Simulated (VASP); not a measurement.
Set up this calculation in VASP 6.6.1, as the native input.

| Property | Result |
| --- | --- |
| Task | single point |
| Functional | PBEsol |
| Potentials or basis | VASP PAW PBE potentials, release 64 (B, As, Al) |
| Cutoff | 420 eV |
| k mesh | 2 × 2 × 2 |
| Occupations | fermi-dirac, width 0.069 eV |
| Spin | no spin polarisation |
| Dipole correction | no |
| Further INCAR settings | ALGO = Normal; EDIFF = 1e-06; NBANDS = 46 |

The structure of AlBAs2 lies in POSCAR:

```
AlBAs2
1.0
    7.3217670868      0.0000000000      0.0000000000
    0.0000000000      7.3217670868      0.0000000000
    0.0000000000      0.0000000000      5.4129837993
B As Al
4 8 4
Direct
    0.0053353240      0.0147906917     -0.0172099166
    0.0135945324      0.5187802282     -0.0082775049
    0.4937596289      0.0019017267     -0.0025198671
    0.5156088626      0.5059412511     -0.0196468351
    0.0056554653      0.2478586082      0.1974870126
    0.2493568804     -0.0022617491      0.7781584346
   -0.0041046102      0.7480657244      0.2142269482
    0.2417240236      0.4999558107      0.7828297954
    0.5061920102      0.2566630402      0.2266031168
    0.7504076454     -0.0046820664      0.7935425561
    0.4966582461      0.7509890625      0.2155517259
    0.7524025190      0.5045544274      0.7907574009
    0.2582996669      0.2554211269      0.4920825738
    0.2482616530      0.7398371098      0.5102176734
    0.7455451581      0.2545367775      0.4984827408
    0.7320667178      0.7470695168      0.4936517638
```

The input as run:

INCAR

```
SYSTEM = AlBAs2
  PREC = Accurate
  ENCUT = 420
  EDIFF = 1E-6
  ISMEAR = -1
  SIGMA = 0.069
  LREAL = .False.
  LASPH = .True.
  NELM = 120
  ALGO = Normal
  ISIF = 2
  LWAVE = .False.
  LCHARG = .False.
  GGA = PS
  NBANDS = 46
  GGA_COMPAT = .False.
```

KPOINTS

```
Automatic mesh
0
Gamma
  2 2 2
  0 0 0
```

Potentials or basis: VASP PAW PBE potentials, release 64 (B, As, Al).

The run is started by

```bash
$ cat potpaw_PBE.64/B/POTCAR potpaw_PBE.64/As/POTCAR potpaw_PBE.64/Al/POTCAR > POTCAR
$ mpirun -np 1 vasp_std > vasp.out
```

Results of the run:

```json
{
 "Pressure": "0.8 GPa",
 "Largest force": "2.266 eV/Å",
 "Band gap on the k mesh": "0.31 eV"
}
```

Caveat: the k points lie up to 0.58 Å⁻¹ apart; the atoms stand as in a frame of molecular dynamics; semilocal functionals underestimate gaps, and a narrow one can read as zero; the PAW data sets were made with another functional, which shifts forces and pressure a little.

Wall time 110 s on 1 thread of Intel Xeon 8481C, with other jobs on the host, peak memory 0.31 GiB.
